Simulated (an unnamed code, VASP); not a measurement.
# One calculation of Pd2PtS3, two programs

File INCAR:

```
PREC     = Accurate       # precision mode
ENCUT    = 520            # plane-wave cutoff, eV
EDIFF    = 1E-6           # SCF threshold, eV
ISMEAR   = 0              # smearing method
SIGMA    = 0.1            # smearing width, eV
LREAL    = False          # projectors in reciprocal space
LASPH    = True           # aspherical terms in the spheres
NELM     = 100            # most SCF steps
ALGO     = Normal         # electronic algorithm
ISIF     = 2              # what is computed and relaxed
LWAVE    = False          # write WAVECAR
LCHARG   = False          # write CHGCAR
GGA      = PE             # functional
NBANDS   = 33             # bands
```

File KPOINTS:

```
Automatic mesh
0
Gamma
  4 4 4
```

The input POSCAR:

```
Pd2PtS3
1.0
   -2.9420465800      2.9420465800      3.9662751900
    2.9420465800     -2.9420465800      3.9662751900
    2.9420465800      2.9420465800     -3.9662751900
Pd Pt S
2 1 3
Direct
    0.7500000000      0.2500000000      0.5000000000
    0.2500000000      0.7500000000      0.5000000000
    0.5000000000      0.5000000000      0.0000000000
    0.5000000000      0.0000000000      0.5000000000
    0.0000000000      0.5000000000      0.5000000000
    0.0000000000      0.0000000000      0.0000000000
```

Input for the unnamed code:

```yaml
crystal:
  lattice:
    - [-2.94204658, 2.94204658, 3.96627519]
    - [2.94204658, -2.94204658, 3.96627519]
    - [2.94204658, 2.94204658, -3.96627519]
  atoms:
    - { symbol: Pd, position: [0.75, 0.25, 0.5] }
    - { symbol: Pd, position: [0.25, 0.75, 0.5] }
    - { symbol: Pt, position: [0.5, 0.5, 0.0] }
    - { symbol: S, position: [0.5, 0.0, 0.5] }
    - { symbol: S, position: [0.0, 0.5, 0.5] }
    - { symbol: S, position: [0.0, 0.0, 0.0] }
basis:
  ecutwfc: 420
kpoints:
  mp_grid: { grid: [4, 4, 4] }
hamiltonian:
  xc: pbe
scf:
  occupations: { method: gaussian, width: 0.1 }
  lower_state_search: "off"
output:
  forces: true
  stress: true
  eigenvalues: true
```

Alike in both runs: task single point; functional PBE; k mesh 4 × 4 × 4; occupations gaussian, width 0.1 eV; no spin polarisation.

|  | VASP | unnamed code |
| --- | --- | --- |
| version | VASP 6.6.1 | unnamed code |
| potentials or method | VASP PAW PBE potentials, release 64 (Pd, Pt, S) | scalar-relativistic, plane waves, PAW |
| plane-wave cutoff (eV) | 520 | 420 |
| valence electrons in the cell | 48 | 72 |

|  | VASP | unnamed code | unnamed code less VASP |
| --- | --- | --- | --- |
| gap on the k mesh at the Fermi level (eV) | none | none | - |
| pressure (GPa) | 7.6 | 7.8 | +0.15 |
| traceless stress, the component that is largest in VASP (GPa) | 39.87 | 40.18 | +0.317 |

A gap of «none» marks a metal or a gap that the smearing closes. The functional is the same, so the differences come from potentials, cutoffs and numerics. VASP's potentials hold 48 valence electrons a cell and the unnamed code's 72, so a difference there can come from the potentials and not from the codes.

The k mesh is coarse, so the values compare programs but aren't converged. Neither program's run includes spin-orbit coupling.

Cost of the runs:

|  | unnamed code | VASP |
| --- | --- | --- |
| wall time | 5.5 s | not given |
| run on | 1 thread | 1 core |
| processor | Arm Neoverse V2 | Intel Xeon 6975P-C (Granite Rapids) |
| launch command | `dft run input.yaml --threads 1 --pin off --max-ram 2560MiB --backend cpu --events-out ev --progress --plain --runs-dir out` | `mpirun -np 1 vasp_std > vasp.out` |

Each run was timed once on a host shared with other jobs, which can slow it. A run may also have computed things that aren't shown. The unnamed code was a development build. These times show the scale of the cost.
